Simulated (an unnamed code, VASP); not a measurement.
## ZrP2: VASP beside the unnamed code

```
CELL_PARAMETERS angstrom
4.12329 0.00000 0.00000
-2.06165 3.57087 0.00000
0.00000 0.00000 3.35939
ATOMIC_POSITIONS crystal
Zr 0.00000 0.00000 0.00000
P 0.33333 0.66667 0.50000
P 0.66667 0.33333 0.50000
```

Alike in both runs: functional PBE; k mesh 6 × 6 × 6; occupations gaussian, width 0.1 eV; no spin polarisation.

The unnamed code relaxed the structure, and its values are those at the end. VASP's run is a single point on that final structure, the one shown.

|  | VASP | unnamed code |
| --- | --- | --- |
| version | VASP 6.6.1 | unnamed code |
| potentials or method | VASP PAW PBE potentials, release 64 (Zr_sv, P) | scalar-relativistic, plane waves, PAW |
| plane-wave cutoff (eV) | 500 | 420 |
| valence electrons in the cell | 22 | 22 |

```tsv
	VASP	unnamed code	unnamed code less VASP
gap on the k mesh at the Fermi level (eV)	none	none	-
pressure (GPa)	-0.1	0.0	+0.07
```

A gap of «none» marks a metal or a gap that the smearing closes.

Cost of the runs:

- unnamed code: 5 s of wall time on 1 thread of an Arm Neoverse V2, started by `dft run input.yaml --threads 1 --pin off --max-ram 2560MiB --backend cpu --events-out ev --progress --plain --runs-dir out`.

Each time is that of a single run on a host shared with other jobs, which can slow it. The unnamed code's time covers its whole relaxation, of 4 steps. The unnamed code was a development build. These times show the scale of the cost.
